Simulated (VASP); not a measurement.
SiW8C8, 17 atoms in the cell. The cell holds a slab with vacuum, 17 atoms: a = 5.698 Å, b = 5.698 Å, c = 15.196 Å, α = 90.00°, β = 90.00°, γ = 120.00°. 

```yaml
Program: VASP 6.6.1
Task: single point
Functional: PBE
Dispersion: D3(BJ)
Potentials_or_basis: VASP PAW PBE potentials, release 64 (W_sv, C, Si)
Cutoff: 520 eV
k_mesh: 4 × 4 × 1
Occupations: fermi-dirac, width 0.1 eV
Spin: no spin polarisation
Dipole_correction: no
Further_INCAR_settings: LREAL = Auto; ALGO = Normal; EDIFF = 1e-06; NBANDS = 88
```

Potentials or basis: VASP PAW PBE potentials, release 64 (W_sv, C, Si).

Command:

```bash
$ cat potpaw_PBE.64/W_sv/POTCAR potpaw_PBE.64/C/POTCAR potpaw_PBE.64/Si/POTCAR > POTCAR
$ mpirun -np 1 vasp_std > vasp.out
```

Hardware: 1 thread of Intel Xeon 8259CL, with other jobs on the host.

Question: Estimate the wall time of this run.

Answer: Run time: 35 min on 1 thread of Intel Xeon 8259CL, on a shared host, peak memory 0.61 GiB. Counts: scf iterations 26, k points 10.
